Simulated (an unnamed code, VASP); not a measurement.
**One calculation of VO2, two programs**

```xyz
6
Lattice="4.5072 0.0000 0.0000 0.0000 4.5072 0.0000 0.0000 0.0000 3.0444" Properties=species:S:1:pos:R:3 pbc="T T T"
V     2.2536    2.2536    1.5222
V     0.0000    0.0000    0.0000
O     0.9031    3.6041    1.5222
O     3.6041    0.9031    1.5222
O     3.1567    3.1567    0.0000
O     1.3505    1.3505    0.0000
```

Alike in both runs: task relaxation of cell and atoms; functional revPBE; dispersion D3(BJ); k mesh 6 × 6 × 9; occupations fermi-dirac, width 0.05 eV; collinear spin.

```csv
,VASP,unnamed code
version,VASP 6.6.1,unnamed code
potentials or method,"VASP PAW PBE potentials, release 64 (V_sv, O)",unnamed-code PAW
plane-wave cutoff (eV),600,420
valence electrons in the cell,50,50
```

The unnamed code gave:

```
net moment per atom (μB)                                                      : 0.33
size of the moment on the site where the two differ most (μB)                 : 0.83
relaxed volume (Å³/atom)                                                      : 9.76
relaxed length of the cell vector where the two differ most in proportion (Å) : 2.826
```

Task: Which values does VASP return?

Result: net moment per atom (μB): 0.33; size of the moment on the site where the two differ most (μB): 1.06; relaxed volume (Å³/atom): 9.79; relaxed length of the cell vector where the two differ most in proportion (Å): 2.831.

VASP's potentials were made for PBE, not for revPBE. Site moments also hang on the region over which each program counts them.

Noted on the unnamed code's run: the plane-wave basis is chosen anew once the cell has moved, so the energies of steps on either side of that aren't comparable.

Run times:

|  | VASP | unnamed code |
| --- | --- | --- |
| wall time | not given | 131 s |
| run on | 1 core | 2 threads |
| processor | virtual AMD Turin | Intel Xeon at 2.5 GHz (Skylake/Cascade Lake) |
| launch command | `mpirun -np 1 vasp_std > vasp.out` | `dft run input.yaml --threads 2 --pin off --max-ram 5632MiB --backend cpu --events-out ev --progress --plain --runs-dir out` |

Each time is that of a single run on a host shared with other jobs, which can slow it. The unnamed code's time covers its whole relaxation, of 9 steps. The unnamed code was a development build.
